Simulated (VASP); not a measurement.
# TaF3 (Pm-3m) in VASP: notebook

The runs below take TaF3 through relaxation of cell and atoms, with PBE+U.

Program: VASP 6.6.1. These are calculated values, not measurements. Logs are shortened: lines on timing, memory, paths and dates and some standing lists are left out, and cuts for length are marked.

**1. The cell of the first run**

Symmetry: Pm-3m, No. 221, cubic system. The conventional cell has a = 3.901 Å, b = 3.901 Å, c = 3.901 Å, α = 90.00°, β = 90.00°, γ = 90.00°. Within 2.6 Å of Ta (site symmetry m-3m) lie 6 F at 1.95 Å. Within 2.6 Å of F (site symmetry 4/mmm) lie 2 Ta at 1.95 Å.

**2. Relaxation of cell and atoms, PBE+U**

The input, INCAR:

```
SYSTEM = TaF3
ALGO = Normal ; EDIFF = 1E-7
EDIFFG = -0.01 ; ENCUT = 700
GGA = PE ; GGA_COMPAT = .FALSE.
IBRION = 2 ; ISIF = 3
ISMEAR = -1 ; LASPH = .TRUE.
LCHARG = .FALSE. ; LDAU = .TRUE.
LDAUJ = 0 0 ; LDAUL = 2 -1
LDAUPRINT = 1 ; LDAUTYPE = 2
LDAUU = 4 0 ; LMAXMIX = 4
LREAL = .FALSE. ; LWAVE = .FALSE.
NELM = 200 ; NELMIN = 4
NSW = 60 ; PREC = Accurate
SIGMA = 0.05
```

The input, KPOINTS:

```
k-points
0
G
  7 7 7
  0 0 0
```

The input, POSCAR:

```
TaF3
1.0
    3.9012000000      0.0000000000      0.0000000000
    0.0000000000      3.9012000000      0.0000000000
    0.0000000000      0.0000000000      3.9012000000
Ta F
1 3
Direct
    0.0000000000      0.0000000000      0.0000000000
    0.0000000000      0.0000000000      0.5000000000
    0.0000000000      0.5000000000      0.0000000000
    0.5000000000      0.0000000000      0.0000000000
```

Potentials or basis: VASP PAW PBE potentials, release 64 (Ta_sv_GW, F).

Run with:

```console
cat potpaw_PBE.64/Ta_sv_GW/POTCAR potpaw_PBE.64/F/POTCAR > POTCAR
mpirun -np 1 vasp_std > vasp.out
```

OUTCAR:

```text
SYSTEM = TaF3
   EDIFF = 1E-7
   EDIFFG = -0.01
   ENCUT = 700
   GGA = PE
   IBRION = 2
   ISIF = 3
   ISMEAR = -1
   LASPH = .TRUE.
   LREAL = .FALSE.
   NELM = 200
   NELMIN = 4
   NSW = 60
   PREC = Accurate

 ion  position               nearest neighbor table
   1  0.000  0.000  0.000-   2 1.95   3 1.95   4 1.95   2 1.95   3 1.95   4 1.95
   2  0.000  0.000  0.500-   1 1.95   1 1.95
   3  0.000  0.500  0.000-   1 1.95   1 1.95
   4  0.500  0.000  0.000-   1 1.95   1 1.95

  LATTYP: Found a simple cubic cell.
 ALAT       =     3.9012000000

  Lattice vectors:

 A1 = (   3.9012000000,   0.0000000000,   0.0000000000)
 A2 = (   0.0000000000,   3.9012000000,   0.0000000000)
 A3 = (   0.0000000000,   0.0000000000,   3.9012000000)

Analysis of symmetry for initial positions (statically):
=====================================================================
 Subroutine PRICEL returns:
 Original cell was already a primitive cell.

 Routine SETGRP: Setting up the symmetry group for a
 simple cubic supercell.

 Subroutine GETGRP returns: Found 48 space group operations
 (whereof 48 operations were pure point group operations)
 out of a pool of 48 trial point group operations.

The static configuration has the point symmetry O_h .

Analysis of symmetry for dynamics (positions and initial velocities):
=====================================================================
 Subroutine PRICEL returns:
 Original cell was already a primitive cell.

 Routine SETGRP: Setting up the symmetry group for a
 simple cubic supercell.

 Subroutine GETGRP returns: Found 48 space group operations
 (whereof 48 operations were pure point group operations)
 out of a pool of 48 trial point group operations.

The dynamic configuration has the point symmetry O_h .

 Subroutine INISYM returns: Found 48 space group operations
 (whereof 48 operations are pure point group operations),
 and found     1 'primitive' translations

----------------------------------------------------------------------------------------

                                     Primitive cell

  volume of cell :      59.3738

  direct lattice vectors                    reciprocal lattice vectors
     3.901200000  0.000000000  0.000000000     0.256331385  0.000000000  0.000000000
     0.000000000  3.901200000  0.000000000     0.000000000  0.256331385  0.000000000
     0.000000000  0.000000000  3.901200000     0.000000000  0.000000000  0.256331385

  length of vectors
     3.901200000  3.901200000  3.901200000     0.256331385  0.256331385  0.256331385

  position of ions in fractional coordinates (direct lattice)
     0.000000000  0.000000000  0.000000000
     0.000000000  0.000000000  0.500000000
     0.000000000  0.500000000  0.000000000
     0.500000000  0.000000000  0.000000000

  ion indices of the primitive-cell ions
   primitive index   ion index
                 1           1
                 2           2
                 3           3
                 4           4

----------------------------------------------------------------------------------------

 KPOINTS: k-points

Automatic generation of k-mesh.
 Grid dimensions read from file:
 generate k-points for:    7    7    7

 Generating k-lattice:

  Cartesian coordinates                     Fractional coordinates (reciprocal lattice)
     0.036618769  0.000000000  0.000000000     0.142857143  0.000000000  0.000000000
     0.000000000  0.036618769  0.000000000     0.000000000  0.142857143  0.000000000
     0.000000000  0.000000000  0.036618769     0.000000000  0.000000000  0.142857143

  Length of vectors
     0.036618769  0.036618769  0.036618769

  Shift w.r.t. Gamma in fractional coordinates (k-lattice)
     0.000000000  0.000000000  0.000000000

 Subroutine IBZKPT returns following result:
 ===========================================

 Found     20 irreducible k-points:

 Following reciprocal coordinates:
            Coordinates               Weight
  0.000000  0.000000  0.000000      1.000000
  0.142857  0.000000  0.000000      6.000000
  0.285714  0.000000  0.000000      6.000000
  0.428571  0.000000  0.000000      6.000000
  0.142857  0.142857  0.000000     12.000000
  0.285714  0.142857  0.000000     24.000000
[... 12 lines left out ...]
  0.428571  0.428571  0.285714     24.000000
  0.428571  0.428571  0.428571      8.000000
   k-points           NKPTS =     20   k-points in BZ     NKDIM =     20   number of bands    NBANDS=     21
   number of dos      NEDOS =    301   number of ions     NIONS =      4
   total plane-waves  NPLWV =  46656
   dimension x,y,z NGX =    36 NGY =   36 NGZ =   36
   dimension x,y,z NGXF=    72 NGYF=   72 NGZF=   72
   ions per type =               1   3
   NGX,Y,Z   is equivalent  to a cutoff of  15.34, 15.34, 15.34 a.u.
   NGXF,Y,Z  is equivalent  to a cutoff of  30.68, 30.68, 30.68 a.u.
 SYSTEM =  TaF3
   PREC   = accura    normal or accurate (medium, high low for compatibility)
   ISTART =      0    job   : 0-new  1-cont  2-samecut
   ICHARG =      2    charge: 1-file 2-atom 10-const
   ISPIN  =      1    spin polarized calculation?
   LNONCOLLINEAR =      F non collinear calculations
   LSORBIT =      F    spin-orbit coupling
   LASPH  =      T    aspherical Exc in radial PAW
   ENCUT  =  700.0 eV  51.45 Ry    7.17 a.u.   8.42  8.42  8.42*2*pi/ulx,y,z
   NELM   =    200;   NELMIN=  4; NELMDL= -5     # of ELM steps
   EDIFF  = 0.1E-06   stopping-criterion for ELM
   LREAL  =      F    real-space projection
   EDIFFG = -.1E-01   stopping-criterion for IOM
   NSW    =     60    number of steps for IOM
   IBRION =      2    ionic relax: 0-MD 1-quasi-New 2-CG
   NFREE  =      1    steps in history (QN), initial steepest desc. (CG)
   ISIF   =      3    stress and relaxation
   ISYM   =      2    0-nonsym 1-usesym 2-fastsym
   POTIM  = 0.5000    time-step for ionic-motion
   TEBEG  =    0.0;   TEEND  =   0.0 temperature during run
   PSTRESS=    0.0 pullay stress
   NELECT =      34.0000    total number of electrons
   NUPDOWN=      -1.0000    fix difference up-down
   EMIN   =  10.00;   EMAX   =-10.00  energy-range for DOS
   EFERMI =   0.00;   METHOD = LEGACY
   ISMEAR =    -1;   SIGMA  =   0.05  broadening in eV -4-tet -1-fermi 0-gaus
   EFERMI_NEDOS =   21; number of points for ismear=-14 and -15
   IALGO  =     38    algorithm
   IMIX   =      4    mixing-type and parameters
     AMIX     =   0.40;   BMIX     =  1.00
     AMIX_MAG =   1.60;   BMIX_MAG =  1.00
  volume/ion in A,a.u.               =      14.84       100.17
  Fermi-wavevector in a.u.,A,eV,Ry     =   1.359470  2.569026 25.145721  1.848158
  Thomas-Fermi vector in A             =   2.486215
   LORBIT       =      0    0 simple, 1 ext, 2 COOP (PROOUT), +10 PAW based schemes
 LDA+U is selected, type is set to LDAUTYPE =  2
   angular momentum for each species LDAUL =     2   -1
   U (eV)           for each species LDAUU =   4.0  0.0
   J (eV)           for each species LDAUJ =   0.0  0.0
   GGA     = PE    functional components
   LHFCALC =     F    Hartree Fock is set to
   AEXX    =    0.0000 exact exchange contribution
   IVDW    =     0    specifies the selected vdW correction
   LEPSILON=     F    determine dielectric tensor
   LRPA    =     F    only Hartree local field effects (RPA)
 conjugate gradient relaxation of ions
 non-spin polarized calculation
  energy-cutoff  :      700.00
  volume of cell :       59.37
 maximum number of plane-waves:      2517
 NGX is ok and might be reduce to    36

--------------------------------------- Ionic step        1  -------------------------------------------

 number of electron      34.0000012 magnetization

 Free energy of the ion-electron system (eV)
  ---------------------------------------------------
  ext. energy  EPLUGINS =         0.00000000
  ---------------------------------------------------
  free energy    TOTEN  =       -24.87272522 eV

  energy without entropy =      -24.84121866  energy(sigma->0) =      -24.85697194

------------------------ aborting loop because EDIFF is reached ----------------------------------------

  FORCE on cell =-STRESS in cart. coord.  units (eV):
  Direction    XX          YY          ZZ          XY          YZ          ZX
  --------------------------------------------------------------------------------------
  -------------------------------------------------------------------------------------
  Total       11.3577446     11.3577446     11.3577446     -0.0000000      0.0000000      0.0000000
  in kB      306.4841610    306.4841610    306.4841610     -0.0000000      0.0000000      0.0000000
  external PRESSURE =     306.4841610 kB  Pullay stress =       0.0000000 kB
[... 95 lines left out ...]
  FREE ENERGIE OF THE ION-ELECTRON SYSTEM (eV)
  ---------------------------------------------------
  free  energy   TOTEN  =       -25.8998689879 eV

  energy  without entropy=      -25.8603776693  energy(sigma->0) =      -25.88012333

atom =   1  type =  1  l = 2

 onsite density matrix

spin component  1

  0.2839  0.0000  0.0000  0.0000  0.0000
  0.0000  0.2839 -0.0000  0.0000  0.0000
  0.0000 -0.0000  0.1206 -0.0000  0.0000
  0.0000  0.0000 -0.0000  0.2839 -0.0000
  0.0000  0.0000  0.0000 -0.0000  0.1206

spin component  2

  0.2839  0.0000  0.0000  0.0000  0.0000
  0.0000  0.2839 -0.0000  0.0000  0.0000
  0.0000 -0.0000  0.1206 -0.0000  0.0000
  0.0000  0.0000 -0.0000  0.2839 -0.0000
  0.0000  0.0000  0.0000 -0.0000  0.1206

 occupancies and eigenvectors

  o =  0.1206  v =  0.0000  0.0000 -0.9766  0.0000  0.2149  0.0000  0.0000  0.0000  0.0000  0.0000      0.0000  0.0000  0.0000  0.0000  0.0000  0.0000  0.0000  0.0000  0.0000  0.0000
  o =  0.1206  v =  0.0000  0.0000  0.0000  0.0000  0.0000  0.0000  0.0000 -0.9766  0.0000  0.2149      0.0000  0.0000  0.0000  0.0000  0.0000  0.0000  0.0000  0.0000  0.0000  0.0000
  o =  0.1206  v =  0.0000  0.0000  0.2149 -0.0000  0.9766  0.0000  0.0000  0.0000  0.0000  0.0000      0.0000  0.0000  0.0000  0.0000  0.0000  0.0000  0.0000  0.0000  0.0000  0.0000
  o =  0.1206  v =  0.0000  0.0000  0.0000  0.0000  0.0000  0.0000  0.0000  0.2149 -0.0000  0.9766      0.0000  0.0000  0.0000  0.0000  0.0000  0.0000  0.0000  0.0000  0.0000  0.0000
  o =  0.2839  v =  0.0000  0.0000  0.0000  0.0000  0.0000  0.0000 -0.0871 -0.0000 -0.9962  0.0000      0.0000  0.0000  0.0000  0.0000  0.0000  0.0000  0.0000  0.0000  0.0000  0.0000
  o =  0.2839  v =  0.0000 -0.0871 -0.0000 -0.9962  0.0000  0.0000  0.0000  0.0000  0.0000  0.0000      0.0000  0.0000  0.0000  0.0000  0.0000  0.0000  0.0000  0.0000  0.0000  0.0000
  o =  0.2839  v =  0.0000  0.0000  0.0000  0.0000  0.0000  0.0000  0.9962 -0.0000 -0.0871  0.0000      0.0000  0.0000  0.0000  0.0000  0.0000  0.0000  0.0000  0.0000  0.0000  0.0000
  o =  0.2839  v =  0.0000  0.9962 -0.0000 -0.0871  0.0000  0.0000  0.0000  0.0000  0.0000  0.0000      0.0000  0.0000  0.0000  0.0000  0.0000  0.0000  0.0000  0.0000  0.0000  0.0000
  o =  0.2839  v =  1.0000  0.0000  0.0000  0.0000  0.0000  0.0000  0.0000  0.0000  0.0000  0.0000      0.0000  0.0000  0.0000  0.0000  0.0000  0.0000  0.0000  0.0000  0.0000  0.0000
  o =  0.2839  v =  0.0000  0.0000  0.0000  0.0000  0.0000  1.0000  0.0000  0.0000  0.0000  0.0000      0.0000  0.0000  0.0000  0.0000  0.0000  0.0000  0.0000  0.0000  0.0000  0.0000

--------------------------------------- Ionic step        4  -------------------------------------------

 number of electron      34.0000021 magnetization

 Free energy of the ion-electron system (eV)
  ---------------------------------------------------
  ext. energy  EPLUGINS =         0.00000000
  ---------------------------------------------------
  free energy    TOTEN  =       -25.90022877 eV

  energy without entropy =      -25.86088651  energy(sigma->0) =      -25.88055764

 E-fermi :   4.5652     XC(G=0):  -8.2875

 val. band max:        4.5566799585   @ k =   0.2857   0.1429   0.1429
 cond. band min:       4.5769065216   @ k =   0.2857   0.2857   0.1429
 fundamental gap:      0.0202265631
 Fermi energy:         4.5652030824

 k-point     1 :       0.0000    0.0000    0.0000
  band No.  band energies     occupation
      1     -66.6406      2.00000
      2     -33.1349      2.00000
      3     -33.1349      2.00000
      4     -33.1349      2.00000
      5     -23.0940      2.00000
      6     -22.7859      2.00000
[... 500 lines left out ...]
  FREE ENERGIE OF THE ION-ELECTRON SYSTEM (eV)
  ---------------------------------------------------
  free  energy   TOTEN  =       -25.9002287741 eV

  energy  without entropy=      -25.8608865086  energy(sigma->0) =      -25.88055764

 reached required accuracy - stopping structural energy minimisation
```

Wall time 2.3 min (1 thread of Intel Xeon Platinum 8488C (Sapphire Rapids), shared host); peak memory 0.22 GiB.

What came out:

| Item | Value |
| --- | --- |
| Free energy | -25.9002 eV |
| Relaxed volume | 18.07 Å³/atom |
| Relaxed cell | a = 4.166 Å, b = 4.166 Å, c = 4.166 Å, α = 90.00°, β = 90.00°, γ = 90.00° |
| Space group after relaxing (to 0.1 Å) | Pm-3m (No. 221) |
| Energy gained by relaxing | 256.9 meV/atom |
| Ionic steps | 4 |
| Pressure after relaxing | 0.0 GPa |
| Band gap on the k mesh | zero (bands 17 and 18 overlap by 1.95 eV) |

Step by step:
```csv
step,energy change (eV),largest force (eV/Å),pressure (GPa),volume (Å³)
1,0.0000,0.0000,30.65,59.37
2,-0.3510,0.0000,-12.17,87.27
3,-1.0271,0.0000,-0.40,72.58
4,-1.0275,0.0000,-0.02,72.30
```

Final structure:
```cif
data_structure
_symmetry_space_group_name_H-M 'P 1'
_symmetry_Int_Tables_number 1
_cell_length_a 4.1659
_cell_length_b 4.1659
_cell_length_c 4.1659
_cell_angle_alpha 90.000
_cell_angle_beta 90.000
_cell_angle_gamma 90.000
_cell_volume 72.30
loop_
_atom_site_label
_atom_site_type_symbol
_atom_site_fract_x
_atom_site_fract_y
_atom_site_fract_z
_atom_site_occupancy
Ta1 Ta 0.00000 0.00000 0.00000 1
F1 F 0.00000 0.00000 0.50000 1
F2 F 0.00000 0.50000 0.00000 1
F3 F 0.50000 0.00000 0.00000 1
```

Eigenvalues of the final occupation matrices:
| site | spin | trace | eigenvalues |
| --- | --- | --- | --- |
| site 1 d | 1 | 1.09 | 0.12 0.12 0.28 0.28 0.28 |
| site 1 d | 2 | 1.09 | 0.12 0.12 0.28 0.28 0.28 |

Caveat: the volume moved by over 15 % at a fixed basis, so the end points are rough; spin-orbit coupling is left out, which moves the levels of the heavy elements; U without spin polarisation on a metal has little footing. PBE usually gives volumes a little too large and moduli too small.

**3. Relaxation of cell and atoms, PBE+U**

The input, INCAR:

```
PREC = Accurate
ENCUT = 700
EDIFF = 1E-7
ISMEAR = -1
SIGMA = 0.05
LREAL = False
LASPH = True
NELM = 200
ALGO = Normal
ISIF = 3
LWAVE = False
LCHARG = False
LMAXMIX = 4
LDAU = True
LDAUTYPE = 2
LDAUL = 2 -1
LDAUU = 8 0
LDAUJ = 0 0
LDAUPRINT = 1
GGA = PE
IBRION = 2
NSW = 60
EDIFFG = -0.01
GGA_COMPAT = False
NELMIN = 4
```

The input, KPOINTS:

```
regular mesh
0
Gamma
  7 7 7
```

POSCAR is that of step 2.

Potentials or basis: VASP PAW PBE potentials, release 64 (Ta_sv_GW, F).

Run with:

```console
cat potpaw_PBE.64/Ta_sv_GW/POTCAR potpaw_PBE.64/F/POTCAR > POTCAR
mpirun -np 1 vasp_std > vasp.out
```

It took 7.1 min on 1 thread of AMD EPYC 7R13 (Zen 3), shared host; peak memory 0.2 GiB.

The run converged. Its results:

* Free energy: -22.7276 eV
* Relaxed volume: 18.66 Å³/atom
* Relaxed cell: a = 4.210 Å, b = 4.210 Å, c = 4.210 Å, α = 90.00°, β = 90.00°, γ = 90.00°
* Space group after relaxing (to 0.1 Å): Pm-3m (No. 221)
* Energy gained by relaxing: 345.2 meV/atom
* Ionic steps: 18
* Pressure after relaxing: 0.0 GPa
* Band gap on the k mesh: zero (bands 17 and 18 overlap by 1.82 eV)

Step by step:
| step | energy change (eV) | largest force (eV/Å) | pressure (GPa) | volume (Å³) |
| --- | --- | --- | --- | --- |
| 1 | 0.0000 | 0.0000 | 35.95 | 59.37 |
| 2 | -0.5111 | 0.0000 | -12.56 | 92.84 |
| 3 | -1.3801 | 0.0000 | -0.49 | 74.99 |
| 4 | -1.3807 | 0.0000 | -0.13 | 74.66 |
| 5 | -1.3804 | 0.0000 | 0.34 | 74.33 |
| 6 | -1.3804 | 0.0000 | 0.33 | 74.33 |
| 7 | -1.3805 | 0.0000 | 0.32 | 74.35 |
| 8 | -1.3805 | 0.0000 | 0.31 | 74.35 |
| 9 | -1.3805 | 0.0000 | 0.31 | 74.35 |
| 10 | -1.3805 | 0.0000 | 0.31 | 74.35 |
| 11 | -1.3805 | 0.0000 | 0.31 | 74.35 |
| 12 | -1.3805 | 0.0000 | 0.31 | 74.35 |
| 13 | -1.3805 | 0.0000 | 0.31 | 74.35 |
| 14 | -1.3805 | 0.0000 | 0.30 | 74.36 |
| 15 | -1.3805 | 0.0000 | 0.28 | 74.38 |
| 16 | -1.3806 | 0.0000 | 0.24 | 74.41 |
| 17 | -1.3807 | 0.0000 | 0.14 | 74.48 |
| 18 | -1.3807 | 0.0000 | 0.02 | 74.62 |

Final structure:
```
Ta F
1.0
     4.21006    0.00000    0.00000
     0.00000    4.21006    0.00000
     0.00000    0.00000    4.21006
Ta F
1 3
Direct
  0.00000 0.00000 0.00000
  0.00000 0.00000 0.50000
  0.00000 0.50000 0.00000
  0.50000 0.00000 0.00000
```

Levels at points of the mesh, in eV from the Fermi level:
```
           k point  band 14  band 15  band 16  band 17  band 18  band 19  band 20  band 21
(0.00, 0.00, 0.00)    -8.14    -8.14    -8.14    -0.77    -0.77    -0.77    -0.76     2.73
```

Eigenvalues of the final occupation matrices:
```
    site  spin  trace               eigenvalues
site 1 d     1   0.99  0.10 0.10 0.26 0.26 0.26
site 1 d     2   0.99  0.10 0.10 0.26 0.26 0.26
```

Caveat: the volume moved by over 15 % at a fixed basis, so the end points are rough; spin-orbit coupling is left out, which moves the levels of the heavy elements; U without spin polarisation on a metal has little footing. PBE usually gives volumes a little too large and moduli too small.

The gap in the log of VASP goes by the Fermi energy; the results here count the filled bands.